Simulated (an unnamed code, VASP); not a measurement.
## ScNb in VASP and in the unnamed code

INCAR

```
PREC = Accurate ; ENCUT = 520
EDIFF = 1E-6 ; ISMEAR = -1
SIGMA = 0.05 ; LREAL = F
LASPH = T ; NELM = 60
ALGO = Normal ; ISIF = 2
LWAVE = F ; LCHARG = F
GGA = PE ; NBANDS = 19
```

The input KPOINTS:

```
regular mesh
0
Gamma
  10 10 5
```

The input POSCAR:

```
ScNb
1.0
    3.1257702997      0.0000000000      0.0000000000
   -1.5628851498      2.7069964858      0.0000000000
    0.0000000000      0.0000000000      5.1716740402
Nb Sc
1 1
Direct
    0.3333333333      0.6666666667      0.5000000000
    0.0000000000      0.0000000000      0.0000000000
```

Contents of input.yaml:

```yaml
crystal:
  lattice:
    - [3.1257702997, 0.0, 0.0]
    - [-1.5628851498, 2.7069964858, 0.0]
    - [0.0, 0.0, 5.1716740402]
  atoms:
    - { symbol: Nb, position: [0.3333333333, 0.6666666667, 0.5] }
    - { symbol: Sc, position: [0.0, 0.0, 0.0] }
hamiltonian:
  xc: pbe
  pseudopotentials: { kind: paw }
kpoints:
  mp_grid: { grid: [10, 10, 5] }
scf:
  occupations: { method: fermi_dirac, width: 0.05 }
output:
  forces: true
  stress: true
  eigenvalues: true
```

Alike in both runs: task single point; functional PBE; k mesh 10 × 10 × 5; occupations fermi-dirac, width 0.05 eV; no spin polarisation.

|  | VASP | unnamed code |
| --- | --- | --- |
| version | VASP 6.6.1 | unnamed code |
| potentials or method | VASP PAW PBE potentials, release 64 (Nb_sv, Sc_sv) | unnamed-code PAW |
| plane-wave cutoff (eV) | 520 | 420 |
| valence electrons in the cell | 24 | 24 |

The unnamed code gave:

* gap on the k mesh at the Fermi level (eV): none
* pressure (GPa): -5.5
* traceless stress, the component that is largest in VASP (GPa): -0.49

Task: What did VASP give for the same quantities?

Result: gap on the k mesh at the Fermi level (eV): none; pressure (GPa): -5.5; traceless stress, the component that is largest in VASP (GPa): -0.45.

A gap of «none» marks a metal or a gap that the smearing closes.

Time and hardware:

|  | VASP | unnamed code |
| --- | --- | --- |
| wall time | not given | 5.5 s |
| run on | 1 core | 2 threads |
| processor | Intel Xeon Platinum 8375C (Ice Lake) | AMD EPYC (Zen 3) |
| launch command | `mpirun -np 1 vasp_std > vasp.out` | `dft run input.yaml --threads 2 --pin off --max-ram 5120MiB --backend cpu --events-out ev --progress --plain --runs-dir out` |

Each time is that of a single run on a host shared with other jobs, which can slow it. A time includes anything else that the run computed. The unnamed code was a development build. These times show the scale of the cost.
